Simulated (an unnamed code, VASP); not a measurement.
# One calculation of CrGa7N8, two programs

Contents of INCAR:

```
PREC = Accurate
ENCUT = 520
EDIFF = 1E-6
ISMEAR = -1
SIGMA = 0.01
LREAL = False
LASPH = True
NELM = 200
ALGO = Normal
ISIF = 2
LWAVE = False
LCHARG = False
ISPIN = 2
MAGMOM = 0.01 0.01 0 0.01 0.01 0.01 0 0 0 0 0.02 0.01 0.01 0 0.02 2.59
LORBIT = 11
LMAXMIX = 4
LDAU = True
LDAUTYPE = 2
LDAUL = -1 -1 2
LDAUU = 0 0 3.7
LDAUJ = 0 0 0
LDAUPRINT = 1
GGA = CA
NBANDS = 90
ISYM = 0
GGA_COMPAT = False
```

The input KPOINTS:

```
Automatic mesh
0
Gamma
  2 1 2
```

File POSCAR:

```
CrGa7N8
1.0
    3.9850000000      0.0000000000      0.0000000000
    0.0000000000      7.9700000000      0.0000000000
    0.0000000000      0.0000000000      3.9850000000
Ga N Cr
7 8 1
Direct
    0.5000000000      0.0000000000      0.0000000000
    0.5000000000      0.5000000000      0.0000000000
    0.5000000000      0.2500000000      0.5000000000
    0.5000000000      0.7500000000      0.5000000000
    0.0000000000      0.0000000000      0.5000000000
    0.0000000000      0.5000000000      0.5000000000
    0.0000000000      0.2500000000      0.0000000000
    0.0000000000      0.0000000000      0.0000000000
    0.0000000000      0.5000000000      0.0000000000
    0.0000000000      0.2500000000      0.5000000000
    0.0000000000      0.7500000000      0.5000000000
    0.5000000000      0.0000000000      0.5000000000
    0.5000000000      0.5000000000      0.5000000000
    0.5000000000      0.2500000000      0.0000000000
    0.5000000000      0.7500000000      0.0000000000
    0.0000000000      0.7500000000      0.0000000000
```

Input for the unnamed code:

```yaml
crystal:
  lattice:
    - [3.985, 0.0, 0.0]
    - [0.0, 7.97, 0.0]
    - [0.0, 0.0, 3.985]
  atoms:
    - { symbol: Ga, position: [0.5, 0.0, 0.0] }
    - { symbol: Ga, position: [0.5, 0.5, 0.0] }
    - { symbol: "N", position: [0.0, 0.0, 0.0] }
    - { symbol: "N", position: [0.0, 0.5, 0.0] }
    - { symbol: Ga, position: [0.5, 0.25, 0.5] }
    - { symbol: Ga, position: [0.5, 0.75, 0.5] }
    - { symbol: "N", position: [0.0, 0.25, 0.5] }
    - { symbol: "N", position: [0.0, 0.75, 0.5] }
    - { symbol: Ga, position: [0.0, 0.0, 0.5] }
    - { symbol: Ga, position: [0.0, 0.5, 0.5] }
    - { symbol: "N", position: [0.5, 0.0, 0.5] }
    - { symbol: "N", position: [0.5, 0.5, 0.5] }
    - { symbol: Ga, position: [0.0, 0.25, 0.0] }
    - { symbol: Cr, position: [0.0, 0.75, 0.0], spin: 3.0 }
    - { symbol: "N", position: [0.5, 0.25, 0.0] }
    - { symbol: "N", position: [0.5, 0.75, 0.0] }
  symmetry: { detect: false, time_reversal: true }
magnetization:
  spin_polarized: true
hamiltonian:
  xc: lda
  pseudopotentials: { kind: paw }
  hubbard:
    sites:
      - { site: 13, l: d, u_eff: 3.7, starting_ns: [{ spin: up, occupation_matrix: s13up }, { spin: down, occupation_matrix: s13down }] }
    occupation_matrices:
      s13up:
        matrix:
          - [0.999999, 0.0, 0.0, 0.0, 0.0]
          - [0.0, 0.999999, 0.0, 0.0, 0.0]
          - [0.0, 0.0, 0.999999, 0.0, 0.0]
          - [0.0, 0.0, 0.0, 0.999999, 0.0]
          - [0.0, 0.0, 0.0, 0.0, 1.0e-06]
      s13down:
        matrix:
          - [1.0e-06, 0.0, 0.0, 0.0, 0.0]
          - [0.0, 1.0e-06, 0.0, 0.0, 0.0]
          - [0.0, 0.0, 1.0e-06, 0.0, 0.0]
          - [0.0, 0.0, 0.0, 1.0e-06, 0.0]
          - [0.0, 0.0, 0.0, 0.0, 1.0e-06]
basis:
  ecutwfc: 420
kpoints:
  mp_grid: { grid: [2, 1, 2] }
scf:
  occupations: { method: fermi_dirac, width: 0.01 }
  lower_state_search: "off"
  max_iter: 200
output:
  forces: true
  stress: true
```

Alike in both runs: task single point; functional LDA; k mesh 2 × 1 × 2; occupations fermi-dirac, width 0.01 eV; collinear spin; Hubbard terms Cr d U = 3.7 eV.

|  | VASP | unnamed code |
| --- | --- | --- |
| version | VASP 6.6.1 | unnamed code |
| potentials or method | VASP PAW LDA potentials, release 64 (Ga_d, N, Cr_pv), cutoff 520 eV | PAW, plane waves, scalar-relativistic |
| valence electrons in the cell | 143 | 145 |

VASP gave:

* rms of the force components (eV/Å): 0.089
* net moment per atom (μB): 0.19
* size of the moment on the site where the two differ most (μB): 2.79

**Question.** Which values does the unnamed code return?

**Answer.** rms of the force components (eV/Å): 0.087; net moment per atom (μB): 0.19; size of the moment on the site where the two differ most (μB): 2.36.

LDA's correlation is that of Perdew and Zunger in VASP and of Perdew and Wang (1992) in the unnamed code. Site moments also hang on the region over which each program counts them. The programs project onto different local orbitals, so the same U acts differently, and such runs can settle in different states. VASP's potentials hold 143 valence electrons a cell and the unnamed code's 145, so a difference there can come from the potentials and not from the codes. The unnamed code's warnings: specified occupation not kept.

The k mesh is coarse, so the values compare programs but aren't converged.

How long it took:

|  | unnamed code | VASP |
| --- | --- | --- |
| wall time | 5.2 s | not given |
| run on | 4 threads | 1 core |
| processor | AMD EPYC 7R13 (Zen 3) | Intel Xeon 8259CL |
| launch command | `dft run input.yaml --threads 4 --pin off --max-ram 9216MiB --backend cpu --events-out ev --progress --plain --runs-dir out` | `mpirun -np 1 vasp_std > vasp.out` |

Each time is that of a single run on a host shared with other jobs, which can slow it. A run may also have computed things that aren't shown. The unnamed code was a development build.
